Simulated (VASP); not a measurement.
# GaN in VASP: single point with PBE+D3(BJ)

Aim: the single point of GaN with PBE+D3(BJ).

All numbers are computed with VASP 6.6.1; they aren't measurements. Logs are shortened: lines on timing, memory, paths and dates and some standing lists are left out, and cuts for length are marked.

### Step 1. The cell of the first run

The cell holds a slab with vacuum, 4 atoms: a = 3.207 Å, b = 3.207 Å, c = 17.500 Å, α = 90.00°, β = 90.00°, γ = 120.00°.

### Step 2. Single point, PBE+D3(BJ) (layers slid over each other)

Contents of INCAR:

```
SYSTEM = GaN
PREC = Accurate ; ENCUT = 520
EDIFF = 1E-6 ; ISMEAR = 0
SIGMA = 0.05 ; LREAL = .False.
LASPH = .True. ; NELM = 120
ALGO = Normal ; ISIF = 2
LWAVE = .False. ; LCHARG = .False.
LDIPOL = .True. ; IDIPOL = 3
DIPOL = 0.5 0.5 0.374 ; GGA = PE
IVDW = 12 ; NBANDS = 26
GGA_COMPAT = .False. ; NELMDL = -8
```

Contents of KPOINTS:

```
Automatic mesh
0
Gamma
  9 9 1
  0 0 0
```

Contents of POSCAR:

```
GaN
1.0
    3.2065728721      0.0000000000      0.0000000000
   -1.6032864360      2.7769735663      0.0000000000
    0.0000000000      0.0000000000     17.5000000000
Ga N
2 2
Direct
    0.3333333333      0.6666666667      0.2571428571
    0.5000000000      1.0000000000      0.4914285714
    0.6666666667      0.3333333333      0.2571428571
    0.8333333333      0.6666666667      0.4914285714
```

Potentials or basis: VASP PAW PBE potentials, release 64 (Ga_d, N).

Run with:

```bash
cat potpaw_PBE.64/Ga_d/POTCAR potpaw_PBE.64/N/POTCAR > POTCAR
mpirun -np 1 vasp_std > vasp.out
```

OUTCAR:

```text
SYSTEM = GaN
   PREC = Accurate
   ENCUT = 520
   EDIFF = 1E-6
   ISMEAR = 0
   LREAL = .False.
   LASPH = .True.
   NELM = 120
   ISIF = 2
   GGA = PE
   IVDW = 12
   NELMDL = -8
 IVDW          = 12

 ion  position               nearest neighbor table
   1  0.333  0.667  0.257-   3 1.85   3 1.85   3 1.85
   2  0.500  0.000  0.491-   4 1.85   4 1.85   4 1.85
   3  0.667  0.333  0.257-   1 1.85   1 1.85   1 1.85
   4  0.833  0.667  0.491-   2 1.85   2 1.85   2 1.85

  LATTYP: Found a hexagonal cell.
 ALAT       =     3.2065728721
 C/A-ratio  =     5.4575400897

  Lattice vectors:

 A1 = (   3.2065728721,   0.0000000000,   0.0000000000)
 A2 = (  -1.6032864360,   2.7769735663,   0.0000000000)
 A3 = (   0.0000000000,   0.0000000000,  17.5000000000)

Analysis of symmetry for initial positions (statically):
=====================================================================
 Subroutine PRICEL returns:
 Original cell was already a primitive cell.

 Routine SETGRP: Setting up the symmetry group for a
 hexagonal supercell.

 Subroutine GETGRP returns: Found  2 space group operations
 (whereof  2 operations were pure point group operations)
 out of a pool of 24 trial point group operations.

The static configuration has the point symmetry C_1h.

Analysis of symmetry for dynamics (positions and initial velocities):
=====================================================================
 Subroutine PRICEL returns:
 Original cell was already a primitive cell.

 Routine SETGRP: Setting up the symmetry group for a
 hexagonal supercell.

 Subroutine GETGRP returns: Found  2 space group operations
 (whereof  2 operations were pure point group operations)
 out of a pool of 24 trial point group operations.

The dynamic configuration has the point symmetry C_1h.

 Subroutine INISYM returns: Found  2 space group operations
 (whereof  2 operations are pure point group operations),
 and found     1 'primitive' translations

----------------------------------------------------------------------------------------

                                     Primitive cell

  volume of cell :     155.8299

  direct lattice vectors                    reciprocal lattice vectors
     3.206572872  0.000000000  0.000000000     0.311859434  0.180052128  0.000000000
    -1.603286436  2.776973566  0.000000000     0.000000000  0.360104256  0.000000000
     0.000000000  0.000000000 17.500000000     0.000000000  0.000000000  0.057142857

  length of vectors
     3.206572872  3.206572872 17.500000000     0.360104256  0.360104256  0.057142857

  position of ions in fractional coordinates (direct lattice)
     0.333333333  0.666666667  0.257142857
     0.500000000  0.000000000  0.491428571
     0.666666667  0.333333333  0.257142857
     0.833333333  0.666666667  0.491428571

  ion indices of the primitive-cell ions
   primitive index   ion index
                 1           1
                 2           2
                 3           3
                 4           4

----------------------------------------------------------------------------------------

 KPOINTS: Automatic mesh

Automatic generation of k-mesh.
 Grid dimensions read from file:
 generate k-points for:    9    9    1

 Generating k-lattice:

  Cartesian coordinates                     Fractional coordinates (reciprocal lattice)
     0.034651048  0.020005792  0.000000000     0.111111111 -0.000000000  0.000000000
     0.000000000  0.040011584  0.000000000     0.000000000  0.111111111  0.000000000
     0.000000000  0.000000000  0.057142857     0.000000000  0.000000000  1.000000000

  Length of vectors
     0.040011584  0.040011584  0.057142857

  Shift w.r.t. Gamma in fractional coordinates (k-lattice)
     0.000000000  0.000000000  0.000000000

 Subroutine IBZKPT returns following result:
 ===========================================

 Found     25 irreducible k-points:

 Following reciprocal coordinates:
            Coordinates               Weight
  0.000000  0.000000  0.000000      1.000000
  0.111111  0.000000  0.000000      4.000000
  0.000000  0.111111  0.000000      2.000000
  0.222222  0.000000  0.000000      4.000000
  0.000000  0.222222  0.000000      2.000000
  0.333333  0.000000  0.000000      4.000000
[... 16 lines left out ...]
 -0.222222 -0.444444  0.000000      4.000000
  0.444444  0.333333  0.000000      4.000000
   k-points           NKPTS =     25   k-points in BZ     NKDIM =     25   number of bands    NBANDS=     26
   number of dos      NEDOS =    301   number of ions     NIONS =      4
   total plane-waves  NPLWV =  80640
   dimension x,y,z NGX =    24 NGY =   24 NGZ =  140
   dimension x,y,z NGXF=    48 NGYF=   48 NGZF=  280
   ions per type =               2   2
   NGX,Y,Z   is equivalent  to a cutoff of  12.44, 12.44, 13.30 a.u.
   NGXF,Y,Z  is equivalent  to a cutoff of  24.89, 24.89, 26.60 a.u.
 SYSTEM =  GaN
   PREC   = accura    normal or accurate (medium, high low for compatibility)
   ISTART =      0    job   : 0-new  1-cont  2-samecut
   ICHARG =      2    charge: 1-file 2-atom 10-const
   ISPIN  =      1    spin polarized calculation?
   LNONCOLLINEAR =      F non collinear calculations
   LSORBIT =      F    spin-orbit coupling
   LASPH  =      T    aspherical Exc in radial PAW
   ENCUT  =  520.0 eV  38.22 Ry    6.18 a.u.   5.96  5.96 32.54*2*pi/ulx,y,z
   NELM   =    120;   NELMIN=  2; NELMDL= -8     # of ELM steps
   EDIFF  = 0.1E-05   stopping-criterion for ELM
   LREAL  =      F    real-space projection
[... 7 lines left out ...]
   TEBEG  =    0.0;   TEEND  =   0.0 temperature during run
   PSTRESS=    0.0 pullay stress
   NELECT =      36.0000    total number of electrons
   NUPDOWN=      -1.0000    fix difference up-down
   EMIN   =  10.00;   EMAX   =-10.00  energy-range for DOS
   EFERMI =   0.00;   METHOD = LEGACY
   ISMEAR =     0;   SIGMA  =   0.05  broadening in eV -4-tet -1-fermi 0-gaus
   EFERMI_NEDOS =   21; number of points for ismear=-14 and -15
   IALGO  =     38    algorithm
   IMIX   =      4    mixing-type and parameters
     AMIX     =   0.40;   BMIX     =  1.00
     AMIX_MAG =   1.60;   BMIX_MAG =  1.00
  volume/ion in A,a.u.               =      38.96       262.90
  Fermi-wavevector in a.u.,A,eV,Ry     =   1.004520  1.898268 13.729107  1.009061
  Thomas-Fermi vector in A             =   2.137141
   LORBIT       =      0    0 simple, 1 ext, 2 COOP (PROOUT), +10 PAW based schemes
   GGA     = PE    functional components
   LHFCALC =     F    Hartree Fock is set to
   AEXX    =    0.0000 exact exchange contribution
   IVDW    =    12    specifies the selected vdW correction
   LEPSILON=     F    determine dielectric tensor
   LRPA    =     F    only Hartree local field effects (RPA)
 non-spin polarized calculation
 Gauss-broadening in eV      SIGMA  =   0.05
  energy-cutoff  :      520.00
  volume of cell :      155.83
 maximum number of plane-waves:      4254
   NGX = 11   NGY = 11   NGZ = 65

 dipolmoment           0.000000      0.000000     -0.000034 electrons x Angstroem

 number of electron      35.9999985 magnetization

 dipolmoment           0.000000      0.000000      0.001434 electrons x Angstroem

 Free energy of the ion-electron system (eV)
  ---------------------------------------------------
  ext. energy  EPLUGINS =         0.00000000
  ---------------------------------------------------
  free energy    TOTEN  =       -22.91461116 eV

  energy without entropy =      -22.91461116  energy(sigma->0) =      -22.91461116

 E-fermi :  -1.9497     XC(G=0):  -4.5555

 val. band max:       -2.2218285553   @ k =   0.3333   0.3333   0.0000
 cond. band min:      -0.4172496584   @ k =   0.0000   0.0000   0.0000
 fundamental gap:      1.8045788969
 Fermi energy:        -1.9497192796

 k-point     1 :       0.0000    0.0000    0.0000
  band No.  band energies     occupation
      1     -17.5953      2.00000
      2     -17.5637      2.00000
      3     -15.6667      2.00000
      4     -15.6667      2.00000
      5     -15.6394      2.00000
      6     -15.6392      2.00000
[... 18 lines left out ...]
     25       5.2921      0.00000
     26       7.3645      0.00000

 k-point     2 :       0.1111    0.0000    0.0000
  band No.  band energies     occupation
      1     -17.5027      2.00000
      2     -17.4718      2.00000
      3     -15.6726      2.00000
      4     -15.6452      2.00000
      5     -15.6322      2.00000
      6     -15.6048      2.00000
[... 18 lines left out ...]
     25       5.3501      0.00000
     26       7.6037      0.00000

 k-point     3 :       0.0000    0.1111    0.0000
  band No.  band energies     occupation
      1     -17.5027      2.00000
      2     -17.4718      2.00000
      3     -15.6725      2.00000
      4     -15.6451      2.00000
      5     -15.6322      2.00000
      6     -15.6049      2.00000
[... 18 lines left out ...]
     25       5.3443      0.00000
     26       7.5420      0.00000

 k-point     4 :       0.2222    0.0000    0.0000
  band No.  band energies     occupation
      1     -17.2820      2.00000
      2     -17.2523      2.00000
      3     -15.6695      2.00000
      4     -15.6419      2.00000
      5     -15.5427      2.00000
      6     -15.5153      2.00000
[... 18 lines left out ...]
     25       5.5079      0.00000
     26       6.8355      0.00000
[... 496 lines left out ...]
      1     -16.8948      2.00000
      2     -16.8668      2.00000
      3     -15.6399      2.00000
      4     -15.6118      2.00000
      5     -15.5314      2.00000
      6     -15.5036      2.00000
[... 18 lines left out ...]
     25       6.8007      0.00000
     26       7.6021      0.00000

 k-point    23 :      -0.2222   -0.4444    0.0000
  band No.  band energies     occupation
      1     -16.8946      2.00000
      2     -16.8668      2.00000
      3     -15.6399      2.00000
      4     -15.6119      2.00000
      5     -15.5315      2.00000
      6     -15.5036      2.00000
[... 18 lines left out ...]
     25       6.8681      0.00000
     26       7.5683      0.00000

 k-point    24 :       0.4444    0.3333    0.0000
  band No.  band energies     occupation
      1     -16.8948      2.00000
      2     -16.8667      2.00000
      3     -15.6399      2.00000
      4     -15.6118      2.00000
      5     -15.5313      2.00000
      6     -15.5036      2.00000
[... 18 lines left out ...]
     25       6.7545      0.00000
     26       7.6027      0.00000

 [... further k-points ...]

------------------------ aborting loop because EDIFF is reached ----------------------------------------

 vacuum level on the upper side and lower side of the slab       (xc-potential included)        -0.180        -0.210

 Edisp (eV)   -0.47280

 E8    (eV) :    -0.1957

  FORCE on cell =-STRESS in cart. coord.  units (eV):
  Direction    XX          YY          ZZ          XY          YZ          ZX
  --------------------------------------------------------------------------------------
  -------------------------------------------------------------------------------------
  Total      -0.23965    -0.17938    -0.31087    -0.00000     0.11947     0.00000
  in kB      -2.46395    -1.84431    -3.19623    -0.00000     1.22835     0.00000
  external pressure =       -2.50 kB  Pullay stress =        0.00 kB

 VOLUME and BASIS-vectors are now :
 -----------------------------------------------------------------------------
  energy-cutoff  :      520.00
  volume of cell :      155.83
      direct lattice vectors                 reciprocal lattice vectors
     3.206572872  0.000000000  0.000000000     0.311859434  0.180052128  0.000000000
    -1.603286436  2.776973566  0.000000000     0.000000000  0.360104256  0.000000000
     0.000000000  0.000000000 17.500000000     0.000000000  0.000000000  0.057142857

 POSITION                                       TOTAL-FORCE (eV/Angst)
 -----------------------------------------------------------------------------------
     -0.00000      1.85132      4.50000        -0.000000     -0.000815      0.067372
      1.60329      0.00000      8.60000         0.000000      0.012908     -0.070240
      1.60329      0.92566      4.50000        -0.000000     -0.028211      0.001193
      1.60329      1.85132      8.60000         0.000000      0.016118      0.001676
 -----------------------------------------------------------------------------------
    total drift:                                0.000013      0.000072      0.000587

  FREE ENERGIE OF THE ION-ELECTRON SYSTEM (eV)
  ---------------------------------------------------
  free  energy   TOTEN  =       -23.3874158001 eV

  energy  without entropy=      -23.3874158001  energy(sigma->0) =      -23.38741580

 vacuum level on the upper side and lower side of the slab         2.859         2.833
```

Wall time 4.5 min (1 thread of Intel Xeon 8259CL, shared host); peak memory 0.31 GiB.

What came out:

```
Free energy                : -23.3874 eV
Largest force              : 0.071 eV/Å
Band gap on the k mesh     : 1.80 eV (least direct gap 2.16 eV)
Dispersion energy per atom : -0.118 eV
```

Forces in eV/Å, atoms in the order of the input:
```
Ga   0.000 -0.001  0.067
Ga   0.000  0.013 -0.070
N    0.000 -0.028  0.001
N    0.000  0.016  0.002
```

Caveat: the cell differs from its parent crystal (layers slid over each other).
